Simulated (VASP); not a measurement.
# Si8HO16 (a cell with a defect) in VASP: further runs, part 2 of 2

VASP 6.6.1. Earlier steps stand in the parts before.

### 3 Single point, LDA

INCAR reads:

```
  PREC = Accurate
  ENCUT = 520
  EDIFF = 1E-6
  ISMEAR = -1
  SIGMA = 0.01
  LREAL = False
  LASPH = True
  NELM = 120
  ALGO = Normal
  ISIF = 2
  LWAVE = False
  LCHARG = False
  GGA = CA
  NELECT = 128.0
  NBANDS = 82
  GGA_COMPAT = False
```

KPOINTS reads:

```
Automatic mesh
0
Gamma
  1 1 1
  0.25 0.25 0.25
```

POSCAR reads:

```
Si8HO16
1.0
    0.0000000000      5.0813926894      7.0944098913
    5.0813926894      0.0000000000      7.0944098913
    5.0813926894      5.0813926894      0.0000000000
Si O H
8 16 1
Direct
    0.2623848206      0.2400887450      0.4629467720
    0.7606119023      0.7376352899      0.9690216803
    0.0911165836      0.6566333358      0.1355847664
    0.5719987727      0.1648042251      0.6473493664
    0.4231830768      0.8315752508      0.3755334090
    0.9192577196      0.3342527005      0.8686005781
    0.0127017209     -0.0064301150      0.2784294609
    0.4978811645      0.5043310015      0.7957996411
    0.1265140997      0.2125471148      0.6946718045
    0.6212139568      0.7106641019      0.1967296102
    0.4724503924      0.3630050599      0.7321839822
    0.9720743117      0.8570606139      0.2382481403
    0.4574479814      0.2204962353      0.4796896671
    0.9488218011      0.7257996838      0.9858056959
    0.2227267682      0.8603312701      0.3598178283
    0.7326966996      0.3495510889      0.8411228809
   -0.0281551973      0.1952358953      0.1001667953
    0.4754389729      0.6956392471      0.6042885467
    0.3609668326      0.0598631873      0.3459769772
    0.8556395062      0.5607948866      0.8486621984
    0.3203346038      0.5958957393      0.9992305390
    0.8245491977      0.0955356004      0.5040091583
    0.1113846014      0.4651378637      0.3257435316
    0.6112925723      0.9651207764      0.8278660708
   -0.1130164490      0.1040087626      0.5829917291
```

Potentials or basis: VASP PAW LDA potentials, release 64 (Si, O, H).

Started as:

```
$ cat potpaw_LDA.64/Si/POTCAR potpaw_LDA.64/O/POTCAR potpaw_LDA.64/H/POTCAR > POTCAR
$ mpirun -np 1 vasp_std > vasp.out
```

Run time: 4.2 min. Hardware: 1 thread of Intel Xeon 8481C, shared host; peak memory 0.46 GiB.

Results (log left out):

| Property | Result |
| --- | --- |
| Free energy | -212.2565 eV |
| Largest force | 0.610 eV/Å |

Forces on the atoms (eV/Å):
```
Si  -0.038 -0.018  0.025
Si  -0.026 -0.052  0.013
Si   0.061 -0.017 -0.002
Si  -0.068 -0.034  0.034
Si  -0.014  0.012 -0.014
Si  -0.017  0.053  0.002
Si   0.097 -0.015 -0.081
Si  -0.003 -0.007 -0.009
O    0.159 -0.223  0.194
O    0.180 -0.191  0.231
O   -0.149  0.204  0.210
O   -0.213  0.164  0.248
O    0.187  0.123 -0.293
O    0.126  0.145 -0.253
O    0.119 -0.126  0.229
O    0.160 -0.115  0.203
O   -0.200 -0.125 -0.189
O   -0.165 -0.121 -0.225
O    0.172  0.182 -0.225
O    0.160  0.183 -0.214
O   -0.165 -0.211 -0.208
O   -0.287 -0.408 -0.351
O   -0.147  0.150  0.242
O   -0.122  0.152  0.226
H    0.191  0.295  0.208
```

Levels at points of the mesh, in eV from the Fermi level:
| k point | band 61 | band 62 | band 63 | band 64 | band 65 | band 66 | band 67 | band 68 |
| --- | --- | --- | --- | --- | --- | --- | --- | --- |
| (0.25, 0.25, 0.25) | -0.64 | -0.60 | -0.48 | -0.36 | 5.15 | 6.98 | 7.55 | 7.79 |

Caveat: the cell carries a net charge on a neutralising background, which shifts energy and pressure; the cell is charged against a uniform background, so pressure and absolute levels hang on convention.

### 4 Single point, PBE

INCAR reads:

```
PREC     = Accurate       # precision mode
ENCUT    = 520            # plane-wave cutoff, eV
EDIFF    = 1E-6           # SCF threshold, eV
ISMEAR   = 0              # smearing method
SIGMA    = 0.01           # smearing width, eV
LREAL    = F              # projectors in reciprocal space
LASPH    = T              # aspherical terms in the spheres
NELM     = 120            # most SCF steps
ALGO     = Normal         # electronic algorithm
ISIF     = 2              # what is computed and relaxed
LWAVE    = F              # write WAVECAR
LCHARG   = F              # write CHGCAR
GGA      = PE             # functional
NELECT   = 130.0        
NBANDS   = 82             # bands
GGA_COMPAT= F
```

KPOINTS is that of step 3.

POSCAR reads:

```
Si8HO16
1.0
    0.0000000000      5.0813926894      7.0944098913
    5.0813926894      0.0000000000      7.0944098913
    5.0813926894      5.0813926894      0.0000000000
Si O H
8 16 1
Direct
    0.2505740435      0.2547004501      0.4568277923
    0.7494225001      0.7271501375      0.9658642597
    0.0935798985      0.6571439507      0.1046576273
    0.6027554226      0.1449789321      0.6234085457
    0.4104996179      0.8315956223      0.3767722458
    0.9105156804      0.3005922597      0.8730732305
    0.0142965618     -0.0104609250      0.2800158188
    0.5002911401      0.4980117971      0.7789353312
    0.0356220351      0.3283221368      0.6225378929
    0.5351359411      0.7878473029      0.1433492347
    0.5412302598      0.2913082933      0.7636184403
    1.0366810263      0.8029011478      0.2420083412
    0.4001300096      0.2548968420      0.5359695791
    0.8798613781      0.7452127758      1.0568384484
    0.1867001593      0.8794213301      0.4153837790
    0.6451857777      0.4424322782      0.9135313561
    0.0449883760      0.1413010401      0.0714093226
    0.5414641148      0.6214478436      0.5427361987
    0.3799805776      0.0232438895      0.4126430108
    0.8820584356      0.5067455826      0.9104495140
    0.2566129527      0.6563167983      0.8862889277
    0.7858630817      0.1292726392      0.4229376819
    0.2045487083      0.4169892586      0.2335153396
    0.6762814418      0.9142051270      0.7593751928
   -0.0625415047      0.1164526682      0.8488712265
```

Potentials or basis: VASP PAW PBE potentials, release 64 (Si, O, H).

Started as:

```
$ cat potpaw_PBE.64/Si/POTCAR potpaw_PBE.64/O/POTCAR potpaw_PBE.64/H/POTCAR > POTCAR
$ mpirun -np 1 vasp_std > vasp.out
```

Wall time 3.8 min (1 thread of Intel Xeon 8481C, shared host); peak memory 0.6 GiB.

It converged, with:

- Free energy: -188.5312 eV
- Largest force: 0.063 eV/Å

Forces on the atoms (eV/Å):
```
Si  -0.017 -0.006  0.030
Si   0.019 -0.023  0.001
Si   0.003  0.004  0.003
Si   0.017 -0.017  0.000
Si  -0.008  0.024  0.022
Si  -0.016 -0.024 -0.019
Si   0.017  0.025 -0.051
Si   0.011 -0.008 -0.004
O    0.016  0.012 -0.016
O    0.001  0.006  0.013
O   -0.019 -0.008 -0.003
O    0.000 -0.002  0.021
O   -0.006  0.005 -0.007
O   -0.007 -0.017 -0.009
O    0.013 -0.005 -0.004
O    0.012  0.037  0.049
O   -0.015 -0.016  0.034
O    0.008 -0.008 -0.011
O    0.009 -0.005 -0.009
O   -0.046  0.000 -0.021
O   -0.025  0.000 -0.013
O   -0.020  0.013 -0.014
O    0.008  0.001 -0.001
O    0.015  0.014 -0.001
H    0.029 -0.001  0.010
```

Levels at points of the mesh, in eV from the Fermi level:
| k point | band 63 | band 64 | band 65 | band 66 | band 67 | band 68 |
| --- | --- | --- | --- | --- | --- | --- |
| (0.25, 0.25, 0.25) | -1.36 | -1.17 | -0.10 | 4.56 | 6.50 | 6.69 |

Caveat: the cell carries a net charge on a neutralising background, which shifts energy and pressure; the cell is charged against a uniform background, so pressure and absolute levels hang on convention.

### 5 Single point, r2SCAN

POSCAR reads:

```
Si8HO16
1.0
    0.0000000000      5.0813926894      7.0944098913
    5.0813926894      0.0000000000      7.0944098913
    5.0813926894      5.0813926894      0.0000000000
Si O H
8 16 1
Direct
    0.2623848206      0.2400887450      0.4629467720
    0.7606119023      0.7376352899      0.9690216803
    0.0911165836      0.6566333358      0.1355847664
    0.5719987727      0.1648042251      0.6473493664
    0.4231830768      0.8315752508      0.3755334090
    0.9192577196      0.3342527005      0.8686005781
    0.0127017209     -0.0064301150      0.2784294609
    0.4978811645      0.5043310015      0.7957996411
    0.1265140997      0.2125471148      0.6946718045
    0.6212139568      0.7106641019      0.1967296102
    0.4724503924      0.3630050599      0.7321839822
    0.9720743117      0.8570606139      0.2382481403
    0.4574479814      0.2204962353      0.4796896671
    0.9488218011      0.7257996838      0.9858056959
    0.2227267682      0.8603312701      0.3598178283
    0.7326966996      0.3495510889      0.8411228809
   -0.0281551973      0.1952358953      0.1001667953
    0.4754389729      0.6956392471      0.6042885467
    0.3609668326      0.0598631873      0.3459769772
    0.8556395062      0.5607948866      0.8486621984
    0.3203346038      0.5958957393      0.9992305390
    0.8245491977      0.0955356004      0.5040091583
    0.1113846014      0.4651378637      0.3257435316
    0.6112925723      0.9651207764      0.8278660708
   -0.1130164490      0.1040087626      0.5829917291
```

INCAR.step1 reads:

```
SYSTEM = Si8HO16
PREC     = Accurate       ! precision mode
ENCUT    = 580            ! plane-wave cutoff, eV
ISMEAR   = -1             ! smearing method
SIGMA    = 0.01           ! smearing width, eV
LREAL    = .False.        ! projectors in reciprocal space
LASPH    = .True.         ! aspherical terms in the spheres
NELM     = 120            ! most SCF steps
NELECT   = 128.0        
NBANDS   = 82             ! bands
GGA      = PE             ! functional
ALGO     = Normal         ! electronic algorithm
EDIFF    = 1E-5           ! SCF threshold, eV
LWAVE    = .True.         ! write WAVECAR
LCHARG   = .False.        ! write CHGCAR
GGA_COMPAT= .False.
```

INCAR.step2 reads:

```
SYSTEM = Si8HO16
PREC     = Accurate       ! precision mode
ENCUT    = 580            ! plane-wave cutoff, eV
EDIFF    = 1E-6           ! SCF threshold, eV
ISMEAR   = -1             ! smearing method
SIGMA    = 0.01           ! smearing width, eV
LREAL    = .False.        ! projectors in reciprocal space
LASPH    = .True.         ! aspherical terms in the spheres
NELM     = 120            ! most SCF steps
ALGO     = Normal         ! electronic algorithm
ISIF     = 2              ! what is computed and relaxed
LWAVE    = .False.        ! write WAVECAR
LCHARG   = .False.        ! write CHGCAR
METAGGA  = R2SCAN         ! meta-GGA
LMIXTAU  = .True.       
NELECT   = 128.0        
NBANDS   = 82             ! bands
ISTART   = 1            
GGA_COMPAT= .False.
```

KPOINTS is that of step 4.

Started as:

```
$ cat potpaw_PBE.64/Si/POTCAR potpaw_PBE.64/O/POTCAR potpaw_PBE.64/H/POTCAR > POTCAR
$ cp INCAR.step1 INCAR
$ mpirun -np 1 vasp_std > vasp.out
$ cp INCAR.step2 INCAR
$ mpirun -np 1 vasp_std > vasp.out
```

Wall time 17 min (1 thread of Intel Xeon 8481C, shared host); peak memory 0.74 GiB.

It converged, with:

```
Free energy   : -243.0753 eV
Largest force : 0.329 eV/Å
```

Forces on the atoms (eV/Å):
```
Si  -0.051 -0.031  0.023
Si  -0.036 -0.057  0.011
Si   0.066 -0.019 -0.014
Si  -0.009 -0.038 -0.002
Si  -0.018  0.015 -0.024
Si  -0.020  0.046 -0.008
Si   0.053  0.005 -0.040
Si  -0.002  0.002  0.004
O    0.122 -0.189  0.178
O    0.144 -0.160  0.207
O   -0.135  0.162  0.157
O   -0.145  0.149  0.255
O    0.180  0.132 -0.242
O    0.104  0.125 -0.219
O    0.076 -0.133  0.188
O    0.167 -0.086  0.182
O   -0.178 -0.072 -0.185
O   -0.142 -0.094 -0.188
O    0.133  0.156 -0.198
O    0.117  0.157 -0.190
O   -0.133 -0.177 -0.180
O    0.046  0.080 -0.001
O   -0.129  0.122  0.208
O   -0.094  0.092  0.212
H   -0.115 -0.186 -0.134
```

Levels at points of the mesh, in eV from the Fermi level:
```
           k point  band 61  band 62  band 63  band 64  band 65  band 66  band 67  band 68
(0.25, 0.25, 0.25)    -0.60    -0.56    -0.44    -0.31     6.02     7.91     8.57     8.82
```

Caveat: the cell carries a net charge on a neutralising background, which shifts energy and pressure; the cell is charged against a uniform background, so pressure and absolute levels hang on convention; the PAW data sets were made with another functional, which shifts forces and pressure a little.
